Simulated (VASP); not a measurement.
Ru, 2 atoms in the cell. The structure is hexagonal, space group P6_3/mmc (No. 194). Conventional cell: a = 2.632 Å, b = 2.632 Å, c = 4.141 Å, α = 90.00°, β = 90.00°, γ = 120.00°. Ru (site symmetry -6m2) has 12 Ru at 2.57 to 2.63 Å within 3.4 Å. 

- Program: VASP 6.6.1
- Task: single point
- Functional: r2SCAN
- Potentials or basis: VASP PAW PBE potentials, release 64 (Ru_pv)
- Cutoff: 550 eV
- k mesh: 22 × 22 × 12
- Occupations: fermi-dirac, width 0.1 eV
- Spin: no spin polarisation
- Dipole correction: no
- Further INCAR settings: ALGO = Normal; EDIFF = 1e-06; NBANDS = 21

Potentials or basis: VASP PAW PBE potentials, release 64 (Ru_pv).

Run with:

```console
$ cat potpaw_PBE.64/Ru_pv/POTCAR > POTCAR
$ cp INCAR.step1 INCAR
$ mpirun -np 1 vasp_std > vasp.out
$ cp INCAR.step2 INCAR
$ mpirun -np 1 vasp_std > vasp.out
```

Hardware: 1 thread of Oxide Virtual Turin-like Processor (shared host).

Question: How long does it take, and how much memory?

Answer: Run time: 10 min on 1 thread of Oxide Virtual Turin-like Processor, with other jobs on the host, peak memory 0.23 GiB. Counts: k points 364.
